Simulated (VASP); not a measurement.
The system is SrTe.

```
CELL_PARAMETERS angstrom
5.67695 0.09793 0.00000
-2.75367 4.86742 0.00000
0.00000 0.00000 6.64210
ATOMIC_POSITIONS crystal
Sr 0.32970 0.66684 0.25000
Sr 0.67030 0.33316 0.75000
Te 0.67240 0.33307 0.25000
Te 0.32760 0.66693 0.75000
```

This cell differs from its parent crystal: shear xy strain +3.5%.

Base run:

```yaml
Program: VASP 6.6.1
Functional: r2SCAN
Potentials_or_basis: VASP PAW PBE potentials, release 64 (Sr_sv, Te)
Cutoff: 520 eV
k_mesh: 6 × 6 × 4
Occupations: gaussian, width 0.01 eV
Spin: no spin polarisation
```

Its results: band gap on the k mesh 2.51 eV (least direct gap 2.72 eV); pressure 0.1 GPa.

Q: The run is repeated on the same cell with these changes: functional from r2SCAN to PBE; occupations from gaussian, width 0.01 eV to fermi-dirac, width 0.02 eV. What comes out?

A: Band gap on the k mesh 2.13 eV (least direct gap 2.27 eV); pressure 0.2 GPa.

Caveats: spin-orbit coupling is left out, which moves the levels of the heavy elements; the PAW data sets were made with another functional, which shifts forces and pressure a little (at least some runs).

A k mesh can miss the band edges.

Wall times with 4 atoms in the input: PBE single point, 2.7 min; r2SCAN single point, 8.9 min. They ran on one MPI rank of Intel Xeon Platinum 8488C (Sapphire Rapids). Launch command: `mpirun -np 1 vasp_std > vasp.out`. This isn't a like-for-like benchmark. The hosts were shared with other jobs.
